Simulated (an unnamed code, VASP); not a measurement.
# Two plane-wave programs on Bi2Te5

```
CELL_PARAMETERS angstrom
8.93356 0.00000 0.00000
0.00000 8.93356 0.00000
0.00000 0.00000 3.23607
ATOMIC_POSITIONS crystal
Bi 0.50000 0.00000 0.00000
Bi 0.00000 0.50000 0.00000
Te 0.74009 0.74009 0.00000
Te 0.25991 0.25991 0.00000
Te 0.25991 0.74009 0.00000
Te 0.74009 0.25991 0.00000
Te 0.50000 0.50000 0.50000
```

Alike in both runs: functional PBE; k mesh 4 × 4 × 12; occupations gaussian, width 0.1 eV; no spin polarisation.

The unnamed code relaxed the structure, and its values are those at the end. VASP's run is a single point on that final structure, the one shown.

|  | VASP | unnamed code |
| --- | --- | --- |
| version | VASP 6.6.1 | unnamed code |
| potentials or method | VASP PAW PBE potentials, release 64 (Bi_d, Te) | scalar-relativistic, plane waves, PAW |
| plane-wave cutoff (eV) | 520 | 420 |
| valence electrons in the cell | 60 | 110 |

```tsv
	VASP	unnamed code	unnamed code less VASP
gap on the k mesh at the Fermi level (eV)	none	none	-
pressure (GPa)	0.0	0.0	+0.05
```

A gap of «none» marks a metal or a gap that the smearing closes. The functional is the same, so the differences come from potentials, cutoffs and numerics. VASP's potentials hold 60 valence electrons a cell and the unnamed code's 110, so a difference there can come from the potentials and not from the codes.

Neither program's run includes spin-orbit coupling.

How long it took:

- unnamed code: 6.7 min of wall time on 1 thread of an Arm Neoverse N1, started by `dft run input.yaml --threads 1 --pin off --max-ram 2560MiB --backend cpu --events-out ev --progress --plain --runs-dir out`.

Each run was timed once on a host shared with other jobs, which can slow it. The unnamed code's time covers its whole relaxation, of 4 steps. The unnamed code was a development build. These times show the scale of the cost.
